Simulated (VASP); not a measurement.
# B3P2 (P4/mbm) in VASP: single point with PBE

Aim: the single point of B3P2 with PBE.

All numbers are computed with VASP 6.6.1; they aren't measurements. Logs are shortened: lines on timing, memory, paths and dates and some standing lists are left out, and cuts for length are marked.

### Step 1. The cell of the first run

Symmetry: P4/mbm, No. 127, tetragonal system. Conventional cell: a = 5.975 Å, b = 5.975 Å, c = 3.229 Å, α = 90.00°, β = 90.00°, γ = 90.00°. Within 2.8 Å of B (site symmetry 4/m) lie 4 P at 2.13 Å. Within 2.1 Å of B (site symmetry m2m) lie 1 B at 1.61 Å and 2 P at 1.91 Å. P (site symmetry m2m) has 4 B at 1.91 to 2.13 Å within 2.5 Å.

The cell was generated, and may not be a known phase.

### Step 2. Single point, PBE

INCAR reads:

```
PREC     = Accurate       # precision mode
ENCUT    = 500            # plane-wave cutoff, eV
EDIFF    = 1E-6           # SCF threshold, eV
ISMEAR   = 0              # smearing method
SIGMA    = 0.2            # smearing width, eV
LREAL    = False          # projectors in reciprocal space
LASPH    = True           # aspherical terms in the spheres
NELM     = 120            # most SCF steps
ALGO     = Normal         # electronic algorithm
ISIF     = 2              # what is computed and relaxed
LWAVE    = False          # write WAVECAR
LCHARG   = False          # write CHGCAR
GGA      = PE             # functional
NBANDS   = 30             # bands
GGA_COMPAT= False
```

KPOINTS reads:

```
Automatic mesh
0
Gamma
  3 3 5
```

POSCAR reads:

```
B3P2
1.0
    5.9745020765      0.0000000000      0.0000000000
    0.0000000000      5.9745020765      0.0000000000
    0.0000000000      0.0000000000      3.2292110603
B P
6 4
Direct
    0.0000000000      0.0000000000      0.0000000000
    0.5000000000      0.5000000000      0.0000000000
    0.0954068491      0.5954068491      0.5000000000
    0.4045931509      0.0954068491      0.5000000000
    0.5954068491      0.9045931509      0.5000000000
    0.9045931509      0.4045931509      0.5000000000
    0.2170547296      0.7170547296      0.0000000000
    0.2829452704      0.2170547296      0.0000000000
    0.7170547296      0.7829452704      0.0000000000
    0.7829452704      0.2829452704      0.0000000000
```

Potentials or basis: VASP PAW PBE potentials, release 64 (B, P).

Started as:

```console
$ cat potpaw_PBE.64/B/POTCAR potpaw_PBE.64/P/POTCAR > POTCAR
$ mpirun -np 1 vasp_std > vasp.out
```

OUTCAR:

```text
PREC = Accurate
   ENCUT = 500
   EDIFF = 1E-6
   ISMEAR = 0
   LREAL = False
   LASPH = True
   NELM = 120
   ISIF = 2
   GGA = PE

 ion  position               nearest neighbor table
   1  0.000  0.000  0.000-   7 2.13   8 2.13   9 2.13  10 2.13
   2  0.500  0.500  0.000-   7 2.13   8 2.13   9 2.13  10 2.13
   3  0.095  0.595  0.500-   6 1.61   7 1.91   7 1.91
   4  0.405  0.095  0.500-   5 1.61   8 1.91   8 1.91
   5  0.595  0.905  0.500-   4 1.61   9 1.91   9 1.91
   6  0.905  0.405  0.500-   3 1.61  10 1.91  10 1.91
   7  0.217  0.717  0.000-   3 1.91   3 1.91   1 2.13   2 2.13
   8  0.283  0.217  0.000-   4 1.91   4 1.91   1 2.13   2 2.13
   9  0.717  0.783  0.000-   5 1.91   5 1.91   1 2.13   2 2.13
  10  0.783  0.283  0.000-   6 1.91   6 1.91   1 2.13   2 2.13

  LATTYP: Found a simple tetragonal cell.
 ALAT       =     5.9745020765
 C/A-ratio  =     0.5404987761

  Lattice vectors:

 A1 = (   5.9745020765,   0.0000000000,   0.0000000000)
 A2 = (   0.0000000000,   5.9745020765,   0.0000000000)
 A3 = (   0.0000000000,   0.0000000000,   3.2292110603)

Analysis of symmetry for initial positions (statically):
=====================================================================
 Subroutine PRICEL returns:
 Original cell was already a primitive cell.

 Routine SETGRP: Setting up the symmetry group for a
 simple tetragonal supercell.

 Subroutine GETGRP returns: Found 16 space group operations
 (whereof  8 operations were pure point group operations)
 out of a pool of 16 trial point group operations.

The static configuration has the point symmetry C_4h.
 The point group associated with its full space group is D_4h.

Analysis of symmetry for dynamics (positions and initial velocities):
=====================================================================
 Subroutine PRICEL returns:
 Original cell was already a primitive cell.

 Routine SETGRP: Setting up the symmetry group for a
 simple tetragonal supercell.

 Subroutine GETGRP returns: Found 16 space group operations
 (whereof  8 operations were pure point group operations)
 out of a pool of 16 trial point group operations.

The dynamic configuration has the point symmetry C_4h.
[... 102 lines left out ...]
   EDIFFG = 0.1E-04   stopping-criterion for IOM
   NSW    =      0    number of steps for IOM
   IBRION =     -1    ionic relax: 0-MD 1-quasi-New 2-CG
   NFREE  =      0    steps in history (QN), initial steepest desc. (CG)
   ISIF   =      2    stress and relaxation
   ISYM   =      2    0-nonsym 1-usesym 2-fastsym
   POTIM  = 0.5000    time-step for ionic-motion
   TEBEG  =    0.0;   TEEND  =   0.0 temperature during run
   PSTRESS=    0.0 pullay stress
   NELECT =      38.0000    total number of electrons
   NUPDOWN=      -1.0000    fix difference up-down
   EMIN   =  10.00;   EMAX   =-10.00  energy-range for DOS
   EFERMI =   0.00;   METHOD = LEGACY
   ISMEAR =     0;   SIGMA  =   0.20  broadening in eV -4-tet -1-fermi 0-gaus
   EFERMI_NEDOS =   21; number of points for ismear=-14 and -15
   IALGO  =     38    algorithm
   IMIX   =      4    mixing-type and parameters
     AMIX     =   0.40;   BMIX     =  1.00
     AMIX_MAG =   1.60;   BMIX_MAG =  1.00
  volume/ion in A,a.u.               =      11.53        77.79
  Fermi-wavevector in a.u.,A,eV,Ry     =   1.130931  2.137150 17.401916  1.279005
  Thomas-Fermi vector in A             =   2.267629
   LORBIT       =      0    0 simple, 1 ext, 2 COOP (PROOUT), +10 PAW based schemes
   GGA     = PE    functional components
   LHFCALC =     F    Hartree Fock is set to
   AEXX    =    0.0000 exact exchange contribution
   IVDW    =     0    specifies the selected vdW correction
   LEPSILON=     F    determine dielectric tensor
   LRPA    =     F    only Hartree local field effects (RPA)
 non-spin polarized calculation
 Gauss-broadening in eV      SIGMA  =   0.20
  energy-cutoff  :      500.00
  volume of cell :      115.27
 maximum number of plane-waves:      2942
 NGX is ok and might be reduce to    48

 number of electron      37.9999995 magnetization

 Free energy of the ion-electron system (eV)
  ---------------------------------------------------
  ext. energy  EPLUGINS =         0.00000000
  ---------------------------------------------------
  free energy    TOTEN  =       -54.86567517 eV

  energy without entropy =      -54.79943176  energy(sigma->0) =      -54.83255346

 E-fermi :   6.5345     XC(G=0): -10.8846

 val. band max:        6.4092232645   @ k =   0.3333   0.3333   0.2000
 cond. band min:       6.6136433656   @ k =   0.3333   0.0000   0.4000
 fundamental gap:      0.2044201011
 Fermi energy:         6.5344875790

 k-point     1 :       0.0000    0.0000    0.0000
  band No.  band energies     occupation
      1      -8.4681      2.00000
      2      -5.9805      2.00000
      3      -5.9805      2.00000
      4      -4.9504      2.00000
      5      -3.2770      2.00000
      6      -1.6048      2.00000
[... 286 lines left out ...]
     29      12.7053      0.00000
     30      13.4470      0.00000

------------------------ aborting loop because EDIFF is reached ----------------------------------------

  FORCE on cell =-STRESS in cart. coord.  units (eV):
  Direction    XX          YY          ZZ          XY          YZ          ZX
  --------------------------------------------------------------------------------------
  -------------------------------------------------------------------------------------
  Total       -0.2541318     -0.2541318     -0.1501390      0.0000000      0.0000000      0.0000000
  in kB       -3.5323985     -3.5323985     -2.0869125      0.0000000      0.0000000      0.0000000
  external PRESSURE =      -3.0505698 kB  Pullay stress =       0.0000000 kB

 VOLUME and BASIS-vectors are now :
 -----------------------------------------------------------------------------
  energy-cutoff  :      500.00
  volume of cell :      115.27
      direct lattice vectors                 reciprocal lattice vectors
     5.974502077  0.000000000  0.000000000     0.167377965  0.000000000  0.000000000
     0.000000000  5.974502077  0.000000000     0.000000000  0.167377965  0.000000000
     0.000000000  0.000000000  3.229211060     0.000000000  0.000000000  0.309673162

 POSITION                                       TOTAL-FORCE (eV/Angst)
 -----------------------------------------------------------------------------------
      0.00000      0.00000      0.00000         0.000000      0.000000      0.000000
      2.98725      2.98725      0.00000         0.000000      0.000000      0.000000
      0.57001      3.55726      1.61461        -0.002400     -0.002400      0.000000
      2.41724      0.57001      1.61461         0.002400     -0.002400      0.000000
      3.55726      5.40449      1.61461        -0.002400      0.002400     -0.000000
      5.40449      2.41724      1.61461         0.002400      0.002400      0.000000
      1.29679      4.28404      0.00000        -0.007805     -0.007805      0.000000
      1.69046      1.29679      0.00000         0.007805     -0.007805     -0.000000
      4.28404      4.67771      0.00000        -0.007805      0.007805      0.000000
      4.67771      1.69046      0.00000         0.007805      0.007805      0.000000
 -----------------------------------------------------------------------------------
    total drift:                                0.000000      0.000000      0.000000

  FREE ENERGIE OF THE ION-ELECTRON SYSTEM (eV)
  ---------------------------------------------------
  free  energy   TOTEN  =       -54.8656751691 eV

  energy  without entropy=      -54.7994317559  energy(sigma->0) =      -54.83255346
```

OSZICAR:

```text
N       E                     dE             d eps       ncg     rms          rms(c)
DAV:   1     0.936015005968E+02    0.93602E+02   -0.16526E+04   540   0.110E+03
DAV:   2    -0.508877979337E+02   -0.14449E+03   -0.13758E+03   688   0.184E+02
DAV:   3    -0.585339788057E+02   -0.76462E+01   -0.75155E+01   704   0.402E+01
DAV:   4    -0.586345155712E+02   -0.10054E+00   -0.10034E+00   706   0.511E+00
DAV:   5    -0.586359163571E+02   -0.14008E-02   -0.14004E-02   702   0.577E-01    0.151E+01
DAV:   6    -0.551757372268E+02    0.34602E+01   -0.87117E+00   610   0.130E+01    0.822E+00
DAV:   7    -0.549205031563E+02    0.25523E+00   -0.18206E+00   632   0.574E+00    0.327E+00
DAV:   8    -0.548666172210E+02    0.53886E-01   -0.13127E-01   666   0.155E+00    0.895E-01
DAV:   9    -0.548657159544E+02    0.90127E-03   -0.11979E-02   716   0.513E-01    0.229E-01
DAV:  10    -0.548656946400E+02    0.21314E-04   -0.21202E-03   662   0.226E-01    0.734E-02
DAV:  11    -0.548656746090E+02    0.20031E-04   -0.30489E-04   696   0.802E-02    0.296E-02
DAV:  12    -0.548656741051E+02    0.50392E-06   -0.25641E-05   644   0.258E-02    0.173E-02
DAV:  13    -0.548656756643E+02   -0.15592E-05   -0.98954E-06   696   0.149E-02    0.569E-03
DAV:  14    -0.548656751691E+02    0.49512E-06   -0.12788E-06   414   0.528E-03
   1 F= -.54865675E+02 E0= -.54832553E+02  d E =-.662434E-01
```

Wall time 58 s (1 thread of Intel Xeon 8481C, shared host); peak memory 0.22 GiB.

Results:

```yaml
Free_energy: -54.8657 eV
Pressure: -0.3 GPa
Largest_force: 0.011 eV/Å
Band_gap_on_the_k_mesh: zero (bands 19 and 20 overlap by 2.03 eV)
```

Forces in eV/Å, atoms in the order of the input:
```
B    0.000  0.000  0.000
B    0.000  0.000  0.000
B   -0.002 -0.002  0.000
B    0.002 -0.002  0.000
B   -0.002  0.002  0.000
B    0.002  0.002  0.000
P   -0.008 -0.008  0.000
P    0.008 -0.008  0.000
P   -0.008  0.008  0.000
P    0.008  0.008  0.000
```

Caveat: the k points lie up to 0.39 Å⁻¹ apart, too coarse for converged energies and pressures of a metal.

The gap in the log of VASP goes by the Fermi energy; the results here count the filled bands.